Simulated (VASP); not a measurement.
Write the native input for VASP 6.6.1 that does the following.

```yaml
Task: single point
Functional: PBEsol
Potentials_or_basis: VASP PAW PBE potentials, release 64 (Co, Si)
Cutoff: 520 eV
k_mesh: 16 × 16 × 16
Occupations: gaussian, width 0.15 eV
Spin: no spin polarisation
Dipole_correction: no
Further_INCAR_settings: ALGO = Normal; EDIFF = 1e-07; NBANDS = 16
```

The structure of CoSi2 lies in POSCAR:

```
CoSi2
1.0
    0.0000000000      2.6562539604      2.6562539604
    2.6562539604      0.0000000000      2.6562539604
    2.6562539604      2.6562539604      0.0000000000
Co Si
1 2
Direct
    0.0000000000      0.0000000000      0.0000000000
    0.2173967393      0.2173967393      0.2173967393
    0.7826032607      0.7826032607      0.7826032607
```

This cell differs from its parent crystal: atoms displaced along a vibrational mode.

The input as run:

INCAR

```
PREC = Accurate
ENCUT = 520
EDIFF = 1E-7
ISMEAR = 0
SIGMA = 0.15
LREAL = F
LASPH = T
NELM = 100
ALGO = Normal
ISIF = 2
LWAVE = F
LCHARG = F
GGA = PS
NBANDS = 16
```

KPOINTS

```
regular mesh
0
Gamma
  16 16 16
```

Potentials or basis: VASP PAW PBE potentials, release 64 (Co, Si).

Command:

```sh
$ cat potpaw_PBE.64/Co/POTCAR potpaw_PBE.64/Si/POTCAR > POTCAR
$ mpirun -np 1 vasp_std > vasp.out
```

Results of the run:

```
Pressure               : 17.8 GPa
Largest force          : 5.399 eV/Å
Band gap on the k mesh : zero (an odd number of electrons rules out a gap without spin polarisation)
```

Caveat: the cell differs from its parent crystal (atoms displaced along a vibrational mode); the cell stands under pressure; the PAW data sets were made with another functional, which shifts forces and pressure a little; the run has no spin polarisation.

Run time: 6.1 min on 1 thread of Intel Xeon 8259CL, with other jobs on the host, peak memory 0.36 GiB.
